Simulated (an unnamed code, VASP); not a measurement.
## One calculation of In2Sb, two programs

File INCAR:

```
ALGO = Fast
EDIFF = 1E-6
ENCUT = 520
GGA = PS
ISIF = 2
ISMEAR = 0
LASPH = T
LCHARG = T
LELF = T
LREAL = F
LVHAR = T
LWAVE = F
NBANDS = 40
NELM = 100
PREC = Accurate
SIGMA = 0.1
```

Contents of KPOINTS:

```
k-points
0
Gamma
  6 6 4
```

File POSCAR:

```
In2Sb
1.0
    5.3792242886      0.0665854592     -0.0890955803
   -2.6319474451      4.5246579374      0.0332282559
   -0.1113309177     -0.0163326838      6.7676131150
In Sb
4 2
Direct
    0.6481520094      0.3217328887      0.2592603316
    0.3408916731      0.6889768391      0.7489397892
    0.0039596329     -0.0172127848      0.5043807197
   -0.0001598438      0.0125958985     -0.0128683433
    0.6709838461      0.3524006150      0.7490176419
    0.3359372039      0.6577829251      0.2627146775
```

Input for the unnamed code:

```yaml
crystal:
  lattice:
    - [5.3792242886, 0.0665854592, -0.0890955803]
    - [-2.6319474451, 4.5246579374, 0.0332282559]
    - [-0.1113309177, -0.0163326838, 6.767613115]
  atoms:
    - { symbol: In, position: [0.6481520094, 0.3217328887, 0.2592603316] }
    - { symbol: In, position: [0.3408916731, 0.6889768391, 0.7489397892] }
    - { symbol: In, position: [0.0039596329, -0.0172127848, 0.5043807197] }
    - { symbol: In, position: [-0.0001598438, 0.0125958985, -0.0128683433] }
    - { symbol: Sb, position: [0.6709838461, 0.352400615, 0.7490176419] }
    - { symbol: Sb, position: [0.3359372039, 0.6577829251, 0.2627146775] }
basis:
  ecutwfc: 600
kpoints:
  mp_grid: { grid: [6, 6, 4] }
hamiltonian:
  xc: pbesol
scf:
  occupations: { method: gaussian, width: 0.1 }
output:
  forces: true
  stress: true
  eigenvalues: true
```

Change from the starting cell: ecut displaced: 600 eV.

Alike in both runs: task single point; functional PBEsol; k mesh 6 × 6 × 4; occupations gaussian, width 0.1 eV; no spin polarisation.

```csv
,VASP,unnamed code
version,VASP 6.6.1,unnamed code
potentials or method,"VASP PAW PBE potentials, release 64 (In_d, Sb), cutoff 520 eV","scalar-relativistic, plane waves, PAW"
valence electrons in the cell,62,82
```

|  | VASP | unnamed code | unnamed code less VASP |
| --- | --- | --- | --- |
| gap on the k mesh at the Fermi level (eV) | none | none | - |
| pressure (GPa) | -1.5 | -1.5 | +0.01 |
| traceless stress, the component that is largest in VASP (GPa) | -1.05 | -1.03 | +0.020 |
| rms of the force components (eV/Å) | 0.163 | 0.162 | -0.0009 |

VASP's potentials were made for PBE, not for PBEsol. Atom by atom the forces differ by 0.001 eV/Å (rms over components). A gap of «none» marks a metal or a gap that the smearing closes. With one functional, cell and mesh, what is left measures potentials, basis and numerics. VASP's potentials hold 62 valence electrons a cell and the unnamed code's 82, so a difference there can come from the potentials and not from the codes.

Neither program's run includes spin-orbit coupling.

Cost of the runs:

- unnamed code: 36 s of wall time on 1 thread of a virtual AMD Turin (Zen 5), started by `dft run input.yaml --threads 1 --pin off --max-ram 2560MiB --backend cpu --events-out ev --progress --plain --runs-dir out`.

Each run was timed once on a shared host, so it is rough. A run may also have computed things that aren't shown. The unnamed code was a development build. These times show the scale of the cost.
